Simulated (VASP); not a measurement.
# ZrB2 (P6/mmm) in VASP: a series of runs, part 2 of 2

VASP 6.6.1.

## Step 3: Single point, PBEsol+D3(BJ) (volume scaled by 1.02)

File INCAR:

```
SYSTEM = ZrB2
PREC = Accurate
ENCUT = 520
EDIFF = 1E-6
ISMEAR = 0
SIGMA = 0.05
LREAL = .False.
LASPH = .True.
NELM = 100
ALGO = Normal
ISIF = 2
LWAVE = .False.
LCHARG = .True.
GGA = PS
IVDW = 12
LELF = .True.
LVHAR = .True.
NBANDS = 16
```

File KPOINTS:

```
regular mesh
0
Gamma
  8 8 8
  0 0 0
```

File POSCAR:

```
ZrB2
1.0
    3.1526438007      0.0000000000      0.0000000000
   -1.5763219004      2.7302696205      0.0000000000
    0.0000000000      0.0000000000      3.4949729274
Zr B
1 2
Direct
    0.0000000000      0.0000000000      0.0000000000
    0.3333333333      0.6666666667      0.5000000000
    0.6666666667      0.3333333333      0.5000000000
```

Potentials or basis: VASP PAW PBE potentials, release 64 (Zr_sv, B).

Command:

```bash
cat potpaw_PBE.64/Zr_sv/POTCAR potpaw_PBE.64/B/POTCAR > POTCAR
mpirun -np 1 vasp_std > vasp.out
```

OUTCAR:

```text
SYSTEM = ZrB2
   PREC = Accurate
   ENCUT = 520
   EDIFF = 1E-6
   ISMEAR = 0
   LREAL = .False.
   LASPH = .True.
   NELM = 100
   ISIF = 2
   GGA = PS
   IVDW = 12
 IVDW          = 12

 ion  position               nearest neighbor table
   1  0.000  0.000  0.000-   2 2.52   3 2.52   2 2.52   3 2.52   3 2.52   3 2.52   2 2.52   2 2.52
                             3 2.52   3 2.52   2 2.52   2 2.52
   2  0.333  0.667  0.500-   3 1.82   3 1.82   3 1.82   1 2.52   1 2.52   1 2.52   1 2.52   1 2.52
                             1 2.52
   3  0.667  0.333  0.500-   2 1.82   2 1.82   2 1.82   1 2.52   1 2.52   1 2.52   1 2.52   1 2.52
                             1 2.52

  LATTYP: Found a hexagonal cell.
 ALAT       =     3.1526438007
 C/A-ratio  =     1.1085847778

  Lattice vectors:

 A1 = (   3.1526438007,   0.0000000000,   0.0000000000)
 A2 = (  -1.5763219004,   2.7302696205,   0.0000000000)
 A3 = (   0.0000000000,   0.0000000000,   3.4949729274)

Analysis of symmetry for initial positions (statically):
=====================================================================
 Subroutine PRICEL returns:
 Original cell was already a primitive cell.

 Routine SETGRP: Setting up the symmetry group for a
 hexagonal supercell.

 Subroutine GETGRP returns: Found 24 space group operations
[... 173 lines left out ...]
 Fermi energy:        10.5986412221

 k-point     1 :       0.0000    0.0000    0.0000
  band No.  band energies     occupation
      1     -37.7486      2.00000
      2     -15.9925      2.00000
      3     -15.3954      2.00000
      4     -15.3954      2.00000
      5      -2.1235      2.00000
      6       7.9675      2.00000
[... 433 lines left out ...]
      3     -16.0078      2.00000
      4     -15.5713      2.00000
      5       0.5514      2.00000
      6       3.5306      2.00000
[... 8 lines left out ...]
     15      19.1185      0.00000
     16      22.4297      0.00000

 [... further k-points ...]

------------------------ aborting loop because EDIFF is reached ----------------------------------------

 Edisp (eV)   -1.11812

 E8    (eV) :    -0.7495

  FORCE on cell =-STRESS in cart. coord.  units (eV):
  Direction    XX          YY          ZZ          XY          YZ          ZX
  --------------------------------------------------------------------------------------
  -------------------------------------------------------------------------------------
  Total      -0.86084    -0.86084    -0.85891     0.00000    -0.00000    -0.00000
  in kB     -45.84672   -45.84672   -45.74376     0.00000    -0.00000    -0.00000
  external pressure =      -45.81 kB  Pullay stress =        0.00 kB

 VOLUME and BASIS-vectors are now :
 -----------------------------------------------------------------------------
  energy-cutoff  :      520.00
  volume of cell :       30.08
      direct lattice vectors                 reciprocal lattice vectors
     3.152643801  0.000000000  0.000000000     0.317194096  0.183132097  0.000000000
    -1.576321900  2.730269621  0.000000000     0.000000000  0.366264193  0.000000000
     0.000000000  0.000000000  3.494972927     0.000000000  0.000000000  0.286125249

 POSITION                                       TOTAL-FORCE (eV/Angst)
 -----------------------------------------------------------------------------------
      0.00000      0.00000      0.00000        -0.000000      0.000000      0.000000
     -0.00000      1.82018      1.74749        -0.000000     -0.000000      0.000000
      1.57632      0.91009      1.74749         0.000000      0.000000      0.000000
 -----------------------------------------------------------------------------------
    total drift:                               -0.000000      0.000000      0.000000

  FREE ENERGIE OF THE ION-ELECTRON SYSTEM (eV)
  ---------------------------------------------------
  free  energy   TOTEN  =       -27.5174094144 eV

  energy  without entropy=      -27.5167555855  energy(sigma->0) =      -27.51708250
```

stdout:

```text
POSCAR found type information on POSCAR ZrB
 POSCAR found :  2 types and       3 ions
 scaLAPACK will be used
 -----------------------------------------------------------------------------
|                                                                             |
|                                                                             |
|     You enforced a specific xc type in the INCAR file but a different       |
|     I HOPE YOU KNOW WHAT YOU ARE DOING!                                     |
|                                                                             |
 -----------------------------------------------------------------------------

 LDA part: xc-table for (Slater+PW92), standard interpolation
 POSCAR, INCAR and KPOINTS ok, starting setup
 FFT: planning ... GRIDC
 FFT: planning ... GRID_SOFT
 FFT: planning ... GRID
 WAVECAR not read
 entering main loop
```

Run time: 14 s. Hardware: 1 thread of AMD EPYC 9R45 (Zen 5), shared host; peak memory 0.13 GiB.

Results:

```
Free energy                : -27.5174 eV
Pressure                   : -4.6 GPa
Band gap on the k mesh     : zero (band 9 reaches 11.19 eV, above the bottom of band 10 at 10.61 eV)
Dispersion energy per atom : -0.373 eV
```

Caveat: the cell differs from its parent crystal (volume scaled by 1.02); the PAW data sets were made with another functional, which shifts forces and pressure a little; pairwise dispersion overbinds metals, which lowers pressure and volume.

## Step 4: Single point, PBE

This run uses another cell than the first one, of 10.18 Å³/atom, 1.020 times its volume.

File INCAR:

```
ALGO = Normal
EDIFF = 1E-6
ENCUT = 520
GGA = PE
ISIF = 2
ISMEAR = 0
LASPH = True
LCHARG = True
LELF = True
LREAL = False
LVHAR = True
LWAVE = False
NBANDS = 16
NELM = 80
PREC = Accurate
SIGMA = 0.05
```

File KPOINTS:

```
k-points
0
Gamma
  8 8 8
```

File POSCAR:

```
ZrB2
1.0
    3.1632195451      0.0000000000      0.0000000000
   -1.5816097725      2.7394284838      0.0000000000
    0.0000000000      0.0000000000      3.5239748476
Zr B
1 2
Direct
    0.0000000000      0.0000000000      0.0000000000
    0.3333333333      0.6666666667      0.5000000000
    0.6666666667      0.3333333333      0.5000000000
```

Command:

```bash
cat potpaw_PBE.64/Zr_sv/POTCAR potpaw_PBE.64/B/POTCAR > POTCAR
mpirun -np 1 vasp_std > vasp.out
```

Wall time 15 s (1 thread of AMD EPYC 9R45 (Zen 5), shared host); peak memory 0.12 GiB.

It converged, with:

```
Free energy            : -24.9730 eV
Pressure               : 2.6 GPa
Band gap on the k mesh : zero (band 9 reaches 11.18 eV, above the bottom of band 10 at 10.55 eV)
```

Levels at points of the mesh, in eV from the Fermi level:
```
           k point  band 6  band 7  band 8  band 9  band 10  band 11  band 12  band 13
(0.00, 0.00, 0.00)   -2.59   -2.59   -2.53   -2.28     3.50     3.50     4.28     4.28
(0.50, 0.00, 0.00)   -8.46   -3.86   -3.01   -2.64     2.30     2.39     5.04     5.11
(0.00, 0.00, 0.50)   -6.92   -0.91   -0.91    0.39     0.39     0.86     0.86     1.92
(0.50, 0.00, 0.50)   -6.95   -4.58   -4.08   -1.93     3.84     4.17     5.42     6.37
```

## Step 5: Single point, PBE+D4

This run uses another cell than the first one, of 10.18 Å³/atom, 1.020 times its volume.

File INCAR:

```
SYSTEM = ZrB2
  PREC = Accurate
  ENCUT = 520
  EDIFF = 1E-6
  ISMEAR = 0
  SIGMA = 0.05
  LREAL = .FALSE.
  LASPH = .TRUE.
  NELM = 100
  ALGO = Normal
  ISIF = 2
  LWAVE = .FALSE.
  LCHARG = .FALSE.
  GGA = PE
  IVDW = 13
  NBANDS = 16
```

File KPOINTS:

```
regular mesh
0
G
  8 8 8
  0 0 0
```

File POSCAR:

```
ZrB2
1.0
    3.1691744297      0.0000000000      0.0000000000
   -1.5845872148      2.7445855652      0.0000000000
    0.0000000000      0.0000000000      3.5107441790
Zr B
1 2
Direct
    0.0000000000      0.0000000000      0.0000000000
    0.3333333333      0.6666666667      0.5000000000
    0.6666666667      0.3333333333      0.5000000000
```

Command:

```bash
cat potpaw_PBE.64/Zr_sv/POTCAR potpaw_PBE.64/B/POTCAR > POTCAR
mpirun -np 1 vasp_std > vasp.out
```

It took 15 s on 1 thread of AMD EPYC 9R45 (Zen 5), shared host; peak memory 0.13 GiB.

Results (log left out):

| Quantity | Value |
| --- | --- |
| Free energy | -25.9228 eV |
| Pressure | -3.3 GPa |
| Band gap on the k mesh | zero (band 9 reaches 11.13 eV, above the bottom of band 10 at 10.56 eV) |
| Dispersion energy per atom | -0.317 eV |

Levels at points of the mesh, in eV from the Fermi level:
```tsv
k point	band 6	band 7	band 8	band 9	band 10	band 11	band 12	band 13
(0.00, 0.00, 0.00)	-2.63	-2.63	-2.53	-2.25	3.48	3.48	4.32	4.32
(0.50, 0.00, 0.00)	-8.47	-3.83	-3.03	-2.65	2.31	2.39	4.99	5.09
(0.00, 0.00, 0.50)	-6.92	-0.95	-0.95	0.32	0.32	0.84	0.84	2.00
(0.50, 0.00, 0.50)	-6.94	-4.62	-4.10	-1.95	3.90	4.13	5.38	6.43
```

Caveat: pairwise dispersion overbinds metals, which lowers pressure and volume.

## Step 6: Single point, PBE+D4 (volume scaled by 1.02)

File INCAR:

```
ALGO = Normal
EDIFF = 1E-7
ENCUT = 520
GGA = PE
ISIF = 2
ISMEAR = 0
IVDW = 13
LASPH = T
LCHARG = F
LREAL = F
LWAVE = F
NBANDS = 16
NELM = 100
PREC = Accurate
SIGMA = 0.05
```

File KPOINTS:

```
k-points
0
Gamma
  8 8 8
```

File POSCAR:

```
ZrB2
1.0
    3.1744419651      0.0000000000      0.0000000000
   -1.5872209825      2.7491473847      0.0000000000
    0.0000000000      0.0000000000      3.5177348119
Zr B
1 2
Direct
    0.0000000000      0.0000000000      0.0000000000
    0.3333333333      0.6666666667      0.5000000000
    0.6666666667      0.3333333333      0.5000000000
```

Potentials or basis: VASP PAW PBE potentials, release 64 (Zr_sv, B).

Command:

```bash
cat potpaw_PBE.64/Zr_sv/POTCAR potpaw_PBE.64/B/POTCAR > POTCAR
mpirun -np 1 vasp_std > vasp.out
```

Run time: 28 s. Hardware: 1 thread of Intel Xeon 8259CL, shared host; peak memory 0.16 GiB.

The run converged. Its results:

```
Free energy                : -25.9189 eV
Pressure                   : -4.6 GPa
Band gap on the k mesh     : zero (band 9 reaches 11.07 eV, above the bottom of band 10 at 10.50 eV)
Dispersion energy per atom : -0.315 eV
```

Levels at points of the mesh, in eV from the Fermi level:
| k point | band 6 | band 7 | band 8 | band 9 | band 10 | band 11 | band 12 | band 13 |
| --- | --- | --- | --- | --- | --- | --- | --- | --- |
| (0.00, 0.00, 0.00) | -2.62 | -2.62 | -2.52 | -2.25 | 3.46 | 3.46 | 4.29 | 4.29 |
| (0.50, 0.00, 0.00) | -8.47 | -3.81 | -3.02 | -2.64 | 2.30 | 2.37 | 4.95 | 5.06 |
| (0.00, 0.00, 0.50) | -6.91 | -0.95 | -0.95 | 0.33 | 0.33 | 0.84 | 0.84 | 1.98 |
| (0.50, 0.00, 0.50) | -6.94 | -4.60 | -4.08 | -1.96 | 3.87 | 4.11 | 5.34 | 6.37 |

Caveat: the cell differs from its parent crystal (volume scaled by 1.02); pairwise dispersion overbinds metals, which lowers pressure and volume.

## Step 7: Overview

| level | cell | gap on the mesh (eV) | pressure (GPa) |
| --- | --- | --- | --- |
| revPBE | a = 3.145, b = 3.145, c = 3.496 Å, angles 90.0, 90.0, 120.0°, 3 atoms | none | 10.3 |
| PBEsol+D3(BJ) | a = 3.153, b = 3.153, c = 3.495 Å, angles 90.0, 90.0, 120.0°, 3 atoms | none | -4.6 |
| PBE | a = 3.163, b = 3.163, c = 3.524 Å, angles 90.0, 90.0, 120.0°, 3 atoms | none | 2.6 |
| PBE+D4 | a = 3.169, b = 3.169, c = 3.511 Å, angles 90.0, 90.0, 120.0°, 3 atoms | none | -3.3 |
| PBE+D4 | a = 3.174, b = 3.174, c = 3.518 Å, angles 90.0, 90.0, 120.0°, 3 atoms | none | -4.6 |

Alike in all rows: task single point; potentials or basis VASP PAW PBE potentials, release 64 (Zr_sv, B); no spin polarisation; k mesh 8 × 8 × 8; cutoff (eV) 520; smearing gaussian 0.05 eV.

Caveats: pairwise dispersion overbinds metals, which lowers pressure and volume (some runs); the PAW data sets were made with another functional, which shifts forces and pressure a little (some runs).

Total energies depend on the potentials used, so only differences within one code and one set of settings carry meaning.
